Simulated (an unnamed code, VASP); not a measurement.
**Zn3O4: VASP beside the unnamed code**

```xyz
7
Lattice="0.0000 0.0000 3.2228 5.4342 0.0000 0.0000 -2.7171 4.7062 0.0000" Properties=species:S:1:pos:R:3 pbc="T T T"
Zn   -1.3585    2.3531    0.0000
Zn    2.7171    0.0000    0.0000
Zn    1.3585    2.3531    0.0000
O     0.0000    0.0000    0.6717
O     0.0000    0.0000    2.5511
O     0.0000    3.1374    1.6114
O     2.7171    1.5687    1.6114
```

Alike in both runs: task single point; functional PBE; k mesh 6 × 6 × 6; occupations gaussian, width 0.2 eV; no spin polarisation.

```csv
,VASP,unnamed code
version,VASP 6.6.1,unnamed code
potentials or method,"VASP PAW PBE potentials, release 64 (Zn, O_h)","scalar-relativistic, plane waves, PAW"
plane-wave cutoff (eV),1340,420
valence electrons in the cell,60,60
```

The unnamed code gave:

| Item | Value |
| --- | --- |
| gap on the k mesh at the Fermi level (eV) | none |
| pressure (GPa) | 0.0 |
| traceless stress, the component that is largest in VASP (GPa) | 0.74 |
| rms of the force components (eV/Å) | 0.000 |

Task: Estimate VASP's values.

Result: gap on the k mesh at the Fermi level (eV): none; pressure (GPa): 0.1; traceless stress, the component that is largest in VASP (GPa): 0.81; rms of the force components (eV/Å): 0.004.

Atom by atom the forces differ by 0.004 eV/Å (rms over components). A gap of «none» marks a metal or a gap that the smearing closes.

Cost of the runs:

- unnamed code: 5 s of wall time on 1 thread of an Arm Neoverse V1, started by `dft run input.yaml --threads 1 --pin off --max-ram 2048MiB --backend cpu --events-out ev --progress --plain --runs-dir out`.

Each run was timed once on a host shared with other jobs, which can slow it. A time includes anything else that the run computed. The unnamed code was a development build. These times show the scale of the cost.
